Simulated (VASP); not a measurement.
# CrO2 (P-3m1) in VASP: notebook, part 3 of 3

VASP 6.6.1. The steps go on from the part before.

### 5 Relaxation of cell and atoms, PBE+D3(BJ), collinear spin, ferromagnetic start

Contents of INCAR:

```
PREC = Accurate
ENCUT = 600
EDIFF = 1E-6
ISMEAR = 0
SIGMA = 0.1
LREAL = False
LASPH = True
NELM = 150
ALGO = Normal
ISIF = 3
LWAVE = False
LCHARG = False
ISPIN = 2
MAGMOM = 3 0 0
LORBIT = 11
LMAXMIX = 4
GGA = PE
IVDW = 12
IBRION = 2
NSW = 90
EDIFFG = -0.04
```

Contents of KPOINTS:

```
regular mesh
0
Gamma
  6 6 4
```

Contents of POSCAR:

```
CrO2
1.0
    2.8905000000      0.0000000000      0.0000000000
   -1.4452500000      2.5032464300      0.0000000000
    0.0000000000      0.0000000000      4.6172468900
Cr O
1 2
Direct
    0.0000000000      0.0000000000      0.0000000000
    0.3333333300      0.6666666700      0.7421429900
    0.6666666700      0.3333333300      0.2578570100
```

Potentials or basis: VASP PAW PBE potentials, release 64 (Cr_pv, O).

Command:

```bash
$ cat potpaw_PBE.64/Cr_pv/POTCAR potpaw_PBE.64/O/POTCAR > POTCAR
$ mpirun -np 1 vasp_std > vasp.out
```

OUTCAR:

```text
PREC = Accurate
   ENCUT = 600
   EDIFF = 1E-6
   ISMEAR = 0
   LREAL = False
   LASPH = True
   NELM = 150
   ISIF = 3
   ISPIN = 2
   LORBIT = 11
   GGA = PE
   IVDW = 12
   IBRION = 2
   NSW = 90
   EDIFFG = -0.04
 IVDW          = 12

 ion  position               nearest neighbor table
   1  0.000  0.000  0.000-   2 2.05   3 2.05   3 2.05   2 2.05   3 2.05   2 2.05
   2  0.333  0.667  0.742-   1 2.05   1 2.05   1 2.05
   3  0.667  0.333  0.258-   1 2.05   1 2.05   1 2.05

  LATTYP: Found a hexagonal cell.
 ALAT       =     2.8905000000
 C/A-ratio  =     1.5973869192

  Lattice vectors:

 A1 = (   2.8905000000,   0.0000000000,   0.0000000000)
 A2 = (  -1.4452500000,   2.5032464300,   0.0000000000)
 A3 = (   0.0000000000,   0.0000000000,   4.6172468900)

Analysis of symmetry for initial positions (statically):
=====================================================================
 Subroutine PRICEL returns:
 Original cell was already a primitive cell.

 Routine SETGRP: Setting up the symmetry group for a
 hexagonal supercell.

 Subroutine GETGRP returns: Found 12 space group operations
 (whereof 12 operations were pure point group operations)
 out of a pool of 24 trial point group operations.

The static configuration has the point symmetry D_3d.

Analysis of symmetry for dynamics (positions and initial velocities):
=====================================================================
 Subroutine PRICEL returns:
 Original cell was already a primitive cell.

 Routine SETGRP: Setting up the symmetry group for a
 hexagonal supercell.

 Subroutine GETGRP returns: Found 12 space group operations
 (whereof 12 operations were pure point group operations)
 out of a pool of 24 trial point group operations.

The dynamic configuration has the point symmetry D_3d.

Analysis of structural, dynamic, and magnetic symmetry:
=====================================================================
 Subroutine PRICEL returns:
 Original cell was already a primitive cell.

 Routine SETGRP: Setting up the symmetry group for a
 hexagonal supercell.

 Subroutine GETGRP returns: Found 12 space group operations
 (whereof 12 operations were pure point group operations)
 out of a pool of 24 trial point group operations.

The overall configuration has the point symmetry D_3d.

 Subroutine INISYM returns: Found 12 space group operations
 (whereof 12 operations are pure point group operations),
 and found     1 'primitive' translations

----------------------------------------------------------------------------------------

                                     Primitive cell

  volume of cell :      33.4087

  direct lattice vectors                    reciprocal lattice vectors
     2.890500000  0.000000000  0.000000000     0.345960906  0.199740622  0.000000000
    -1.445250000  2.503246430  0.000000000     0.000000000  0.399481245  0.000000000
     0.000000000  0.000000000  4.617246890     0.000000000  0.000000000  0.216579278

  length of vectors
     2.890500000  2.890500000  4.617246890     0.399481245  0.399481245  0.216579278

  position of ions in fractional coordinates (direct lattice)
     0.000000000  0.000000000  0.000000000
     0.333333330  0.666666670  0.742142990
     0.666666670  0.333333330  0.257857010

[... 65 lines left out ...]
   NGXF,Y,Z  is equivalent  to a cutoff of  27.61, 27.61, 28.80 a.u.
 SYSTEM =  unknown system
   PREC   = accura    normal or accurate (medium, high low for compatibility)
   ISTART =      0    job   : 0-new  1-cont  2-samecut
   ICHARG =      2    charge: 1-file 2-atom 10-const
   ISPIN  =      2    spin polarized calculation?
   LNONCOLLINEAR =      F non collinear calculations
   LSORBIT =      F    spin-orbit coupling
   LASPH  =      T    aspherical Exc in radial PAW
   ENCUT  =  600.0 eV  44.10 Ry    6.64 a.u.   5.77  5.77  9.22*2*pi/ulx,y,z
   NELM   =    150;   NELMIN=  2; NELMDL= -5     # of ELM steps
   EDIFF  = 0.1E-05   stopping-criterion for ELM
   LREAL  =      F    real-space projection
   EDIFFG = -.4E-01   stopping-criterion for IOM
   NSW    =     90    number of steps for IOM
   IBRION =      2    ionic relax: 0-MD 1-quasi-New 2-CG
   NFREE  =      1    steps in history (QN), initial steepest desc. (CG)
   ISIF   =      3    stress and relaxation
   ISYM   =      2    0-nonsym 1-usesym 2-fastsym
   POTIM  = 0.5000    time-step for ionic-motion
   TEBEG  =    0.0;   TEEND  =   0.0 temperature during run
   PSTRESS=    0.0 pullay stress
   NELECT =      24.0000    total number of electrons
   NUPDOWN=      -1.0000    fix difference up-down
   EMIN   =  10.00;   EMAX   =-10.00  energy-range for DOS
   EFERMI =   0.00;   METHOD = LEGACY
   ISMEAR =     0;   SIGMA  =   0.10  broadening in eV -4-tet -1-fermi 0-gaus
   EFERMI_NEDOS =   21; number of points for ismear=-14 and -15
   IALGO  =     38    algorithm
   IMIX   =      4    mixing-type and parameters
     AMIX     =   0.40;   BMIX     =  1.00
     AMIX_MAG =   1.60;   BMIX_MAG =  1.00
  volume/ion in A,a.u.               =      11.14        75.15
  Fermi-wavevector in a.u.,A,eV,Ry     =   1.466196  2.770709 29.248861  2.149731
  Thomas-Fermi vector in A             =   2.581962
   LORBIT       =     11    0 simple, 1 ext, 2 COOP (PROOUT), +10 PAW based schemes
   GGA     = PE    functional components
   LHFCALC =     F    Hartree Fock is set to
   AEXX    =    0.0000 exact exchange contribution
   IVDW    =    12    specifies the selected vdW correction
   LEPSILON=     F    determine dielectric tensor
   LRPA    =     F    only Hartree local field effects (RPA)
 conjugate gradient relaxation of ions
 spin polarized calculation
 Gauss-broadening in eV      SIGMA  =   0.10
  energy-cutoff  :      600.00
  volume of cell :       33.41
 maximum number of plane-waves:      1132
 NGX is ok and might be reduce to    24

--------------------------------------- Ionic step        1  -------------------------------------------

 number of electron      24.0000003 magnetization       1.9999097

 Free energy of the ion-electron system (eV)
  ---------------------------------------------------
  ext. energy  EPLUGINS =         0.00000000
  ---------------------------------------------------
  free energy    TOTEN  =       -23.74833166 eV

  energy without entropy =      -23.73746773  energy(sigma->0) =      -23.74289969

------------------------ aborting loop because EDIFF is reached ----------------------------------------

 Edisp (eV)   -0.47101

 E8    (eV) :    -0.1673
[... 108 lines left out ...]
  FREE ENERGIE OF THE ION-ELECTRON SYSTEM (eV)
  ---------------------------------------------------
  free  energy   TOTEN  =       -25.0213182352 eV

  energy  without entropy=      -25.0131145001  energy(sigma->0) =      -25.01721637

[... ionic steps 4 to 10 ...]

--------------------------------------- Ionic step       11  -------------------------------------------

 number of electron      24.0000001 magnetization       2.0000002

------------------------ aborting loop because EDIFF is reached ----------------------------------------
[... 77 lines left out ...]
--------------------------------------- Ionic step       13  -------------------------------------------

 number of electron      24.0000004 magnetization       2.0000003

 Free energy of the ion-electron system (eV)
  ---------------------------------------------------
  ext. energy  EPLUGINS =         0.00000000
  ---------------------------------------------------
  free energy    TOTEN  =       -24.66868746 eV

  energy without entropy =      -24.65902768  energy(sigma->0) =      -24.66385757

 E-fermi :   4.2627     XC(G=0): -11.0653

 val. band max:        4.2541440189   @ k =   0.1667   0.1667   0.2500
 cond. band min:       4.2854207863   @ k =   0.3333   0.3333   0.5000
 fundamental gap:      0.0312767674
 Fermi energy:         4.2626769430

 spin component 1

 k-point     1 :       0.0000    0.0000    0.0000
  band No.  band energies     occupation
      1     -40.5684      1.00000
      2     -40.4547      1.00000
      3     -40.4547      1.00000
      4     -15.4518      1.00000
      5     -13.1487      1.00000
      6      -2.1089      1.00000
[... 480 lines left out ...]
      4     -13.7234      1.00000
      5     -13.7234      1.00000
      6      -1.6980      1.00000
[... 10 lines left out ...]
     17       9.0857      0.00000
     18      16.3092      0.00000
 Fermi energy:         4.2626769430

 spin component 2

 k-point     1 :       0.0000    0.0000    0.0000
  band No.  band energies     occupation
      1     -38.3305      1.00000
      2     -38.2611      1.00000
      3     -38.2611      1.00000
      4     -15.4715      1.00000
      5     -13.2263      1.00000
      6      -1.7196      1.00000
[... 527 lines left out ...]
  FREE ENERGIE OF THE ION-ELECTRON SYSTEM (eV)
  ---------------------------------------------------
  free  energy   TOTEN  =       -25.1619923031 eV

  energy  without entropy=      -25.1523325259  energy(sigma->0) =      -25.15716241

 reached required accuracy - stopping structural energy minimisation

 total charge

# of ion       s       p       d       tot
------------------------------------------
    1        0.361   6.449   4.072  10.883
    2        1.578   3.426   0.000   5.004
    3        1.578   3.426   0.000   5.004
--------------------------------------------------
tot          3.517  13.300   4.072  20.890

 magnetization (x)

# of ion       s       p       d       tot
------------------------------------------
    1        0.029   0.019   2.029   2.077
    2       -0.000  -0.063   0.000  -0.064
    3       -0.000  -0.063   0.000  -0.064
--------------------------------------------------
tot          0.029  -0.108   2.029   1.950
```

Wall time 7 min (1 thread of Oxide Virtual Turin-like, shared host); peak memory 0.17 GiB.

Results:

| Quantity | Value |
| --- | --- |
| Free energy | -25.1620 eV |
| Relaxed volume | 10.61 Å³/atom |
| Relaxed cell | a = 2.885 Å, b = 2.885 Å, c = 4.415 Å, α = 90.00°, β = 90.00°, γ = 120.00° |
| Space group after relaxing (to 0.1 Å) | P-3m1 (No. 164) |
| Energy gained by relaxing | 314.2 meV/atom |
| Ionic steps | 13 |
| Pressure after relaxing | 0.0 GPa |
| Largest force after relaxing | 0.012 eV/Å |
| Band gap on the k mesh | zero (filled and empty bands overlap) |
| Net moment | 2.00 μB per cell |
| Site moments | Cr +2.08; O -0.06 μB |
| Valence electrons inside the program's atomic spheres | Cr 10.88; O 5.00 |
| Dispersion energy per atom | -0.164 eV |

Forces in eV/Å, atoms in the order of the input:
```
Cr   0.000  0.000  0.000
O    0.000  0.000 -0.012
O    0.000  0.000  0.012
```

Stress tensor (GPa, compression positive):
```
-0.27  0.00  0.00
 0.00 -0.27  0.00
 0.00  0.00  0.44
```

The path:
| step | energy change (eV) | largest force (eV/Å) | pressure (GPa) | volume (Å³) |
| --- | --- | --- | --- | --- |
| 1 | 0.0000 | 3.6075 | -26.22 | 33.41 |
| 2 | 0.1274 | 3.9813 | 70.62 | 25.30 |
| 3 | -0.8020 | 0.9221 | 4.27 | 29.03 |
| 4 | -0.8053 | 0.7266 | 6.66 | 28.83 |
| 5 | -0.8053 | 0.6410 | 7.73 | 28.74 |
| 6 | -0.9163 | 0.2741 | 2.13 | 29.93 |
| 7 | -0.9229 | 0.1467 | 0.43 | 30.32 |
| 8 | -0.9229 | 0.1568 | 0.60 | 30.29 |
| 9 | -0.9286 | 0.0914 | 0.83 | 30.48 |
| 10 | -0.9381 | 0.1020 | 1.83 | 31.06 |
| 11 | -0.9392 | 0.1877 | 2.33 | 31.32 |
| 12 | -0.9421 | 0.0749 | 0.79 | 31.65 |
| 13 | -0.9426 | 0.0121 | -0.03 | 31.83 |

Final structure:
```
Cr O
1.0
     2.88519    0.00000    0.00000
    -1.44260    2.49865    0.00000
     0.00000    0.00000    4.41527
Cr O
1 2
Direct
  0.00000 0.00000 0.00000
  0.33333 0.66667 0.78454
  0.66667 0.33333 0.21546
```

Levels at points of the mesh, in eV from the Fermi level:
Spin up:
```
           k point  band 11  band 12  band 13  band 14  band 15  band 16
(0.00, 0.00, 0.00)    -1.38    -1.38    -1.26     0.54     3.58     3.58
(0.50, 0.00, 0.00)    -2.77    -0.78    -0.65    -0.09     2.95     3.51
(0.00, 0.00, 0.50)    -1.75    -1.40    -1.40     0.79     3.67     3.67
(0.50, 0.00, 0.50)    -1.90    -0.85    -0.65    -0.18     2.96     3.39
```
Spin down:
| k point | band 8 | band 9 | band 10 | band 11 | band 12 | band 13 | band 14 | band 15 |
| --- | --- | --- | --- | --- | --- | --- | --- | --- |
| (0.00, 0.00, 0.00) | -5.31 | -1.75 | -1.75 | -1.39 | 1.03 | 1.03 | 2.46 | 4.47 |
| (0.50, 0.00, 0.00) | -4.38 | -3.57 | -3.15 | -2.84 | 1.16 | 1.91 | 2.06 | 3.98 |
| (0.00, 0.00, 0.50) | -4.83 | -3.00 | -1.83 | -1.83 | 1.01 | 1.01 | 2.57 | 4.55 |
| (0.50, 0.00, 0.50) | -4.56 | -3.31 | -2.98 | -1.98 | 1.17 | 1.91 | 2.05 | 3.96 |

Caveat: the k points lie up to 0.42 Å⁻¹ apart in the final cell; an empty level that is flat over the whole mesh can mark a ghost state of the potentials, or a narrow d or f band; a cell with one magnetic atom can't hold antiferromagnetic order, which such compounds often take; semilocal functionals often make such compounds metallic where correlation or magnetic order opens a gap, which also shifts bond lengths. With open d or f shells a metallic result of PBE can be an artefact of self-interaction; +U or a hybrid may open a gap.

### 6 Overview

| task | cell | cutoff (eV) | gap on the mesh (eV) | pressure (GPa) | moment (μB) | largest force (eV/Å) |
| --- | --- | --- | --- | --- | --- | --- |
| single point | a = 2.890, b = 2.891, c = 4.617 Å, angles 90.0, 90.0, 120.0°, 3 atoms, atomic positions A | 520 | none | -26.1 | 2.00 | 3.61 |
| single point | a = 2.879, b = 2.879, c = 4.522 Å, angles 90.0, 90.0, 120.0°, 3 atoms, atomic positions B | 520 | none | 0.6 | 2.00 | 0.07 |
| relaxation of cell and atoms | relaxed from a = 2.890, b = 2.891, c = 4.617 Å, angles 90.0, 90.0, 120.0°, 3 atoms, atomic positions A | 600 | none | 0.0 | 2.00 | 0.01 |

Alike in all rows: level PBE+D3(BJ); potentials or basis VASP PAW PBE potentials, release 64 (Cr_pv, O); spin collinear, ferromagnetic start; k mesh 6 × 6 × 4; smearing gaussian 0.1 eV.

Caveats: all runs use coarse meshes; an empty level that is flat over the whole mesh can mark a ghost state of the potentials, or a narrow d or f band; a cell with one magnetic atom can't hold antiferromagnetic order, which such compounds often take; semilocal functionals often make such compounds metallic where correlation or magnetic order opens a gap, which also shifts bond lengths; forces of over 1 eV/Å act on the atoms, so gaps and moduli don't describe the material at rest (at least some runs).

Absolute energies hang on the potentials; compare differences alone.

The gap in the log of VASP goes by the Fermi energy; the results here count the filled bands.